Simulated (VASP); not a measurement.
Set up this calculation in VASP 6.6.1, as the native input.

```
Task                    : single point
Functional              : PBEsol
Potentials or basis     : VASP PAW PBE potentials, release 64 (K_sv, Zn, As)
Cutoff                  : 520 eV
k mesh                  : 5 × 5 × 2, shifted
Occupations             : fermi-dirac, width 0.0151 eV
Spin                    : no spin polarisation
Dipole correction       : no
k mesh for the DOS      : 8 × 8 × 3
Occupations for the DOS : tetrahedron
Further INCAR settings  : ALGO = Normal; EDIFF = 1e-07
```

KZn4As3:

```xyz
8
Lattice="3.9957 0.0228 -0.0049 0.0228 4.0225 -0.0085 -0.0123 -0.0214 10.2810" Properties=species:S:1:pos:R:3 pbc="T T T"
K     3.9704    0.2563    5.2234
Zn    3.8035    2.2136    1.3851
Zn    2.1182    3.9741    1.5349
Zn    0.0081    2.0979    8.6284
Zn    2.2392    0.1118    8.7070
As    2.1229    1.9421    2.8117
As    1.9755    2.0736    7.3429
As    3.9254    3.8516    0.0191
```

One way to write it, as run:

POSCAR

```
KZn4As3
1.0
    3.9956536200      0.0228280300     -0.0048769800
    0.0228280300      4.0225242900     -0.0084795900
   -0.0123362600     -0.0214499900     10.2810427400
K Zn As
1 4 3
Direct
    0.9949130000      0.0607820000      0.5085830000
    0.9492130000      0.5456490000      0.1356220000
    0.5249530000      0.9857750000      0.1503570000
    0.0016150000      0.5260020000      0.8396880000
    0.5628540000      0.0291080000      0.8471880000
    0.5293870000      0.4812680000      0.2741300000
    0.4936780000      0.5165150000      0.7148740000
    0.9769770000      0.9519820000      0.0031050000
```

INCAR.step1

```
SYSTEM = KZn4As3
  PREC = Accurate
  ENCUT = 520
  EDIFF = 1E-7
  ISMEAR = -1
  SIGMA = 0.0151
  LREAL = .FALSE.
  LASPH = .TRUE.
  NELM = 100
  ALGO = Normal
  ISIF = 2
  LWAVE = .FALSE.
  LCHARG = .TRUE.
  GGA = PS
  NBANDS = 46
```

KPOINTS.step1

```
Automatic mesh
0
Gamma
  5 5 2
  0 0.5 0
```

INCAR.step2

```
SYSTEM = KZn4As3
  PREC = Accurate
  ENCUT = 520
  EDIFF = 1E-7
  ISMEAR = -5
  SIGMA = 0.0151
  LREAL = .FALSE.
  LASPH = .TRUE.
  NELM = 100
  ALGO = Normal
  ISIF = 2
  LWAVE = .FALSE.
  LCHARG = .FALSE.
  GGA = PS
  LORBIT = 10
  NEDOS = 1001
  ICHARG = 11
```

KPOINTS.step2

```
Automatic mesh
0
G
  8 8 3
  0 0 0
```

Potentials or basis: VASP PAW PBE potentials, release 64 (K_sv, Zn, As).

Run with:

```sh
$ cat potpaw_PBE.64/K_sv/POTCAR potpaw_PBE.64/Zn/POTCAR potpaw_PBE.64/As/POTCAR > POTCAR
$ cp INCAR.step1 INCAR
$ cp KPOINTS.step1 KPOINTS
$ mpirun -np 1 vasp_std > vasp.out
$ cp INCAR.step2 INCAR
$ cp KPOINTS.step2 KPOINTS
$ mpirun -np 1 vasp_std > vasp.out
```

It gave:

```
Valence electrons inside the program's atomic spheres : K 7.54; Zn 11.05, 10.94, 10.91, 10.89; As 2.88, 2.86, 2.98
```

Wall time 8.2 min on 1 thread of Intel(R) Xeon(R) Platinum 8488C (Sapphire Rapids) (shared host), peak memory 0.67 GiB.
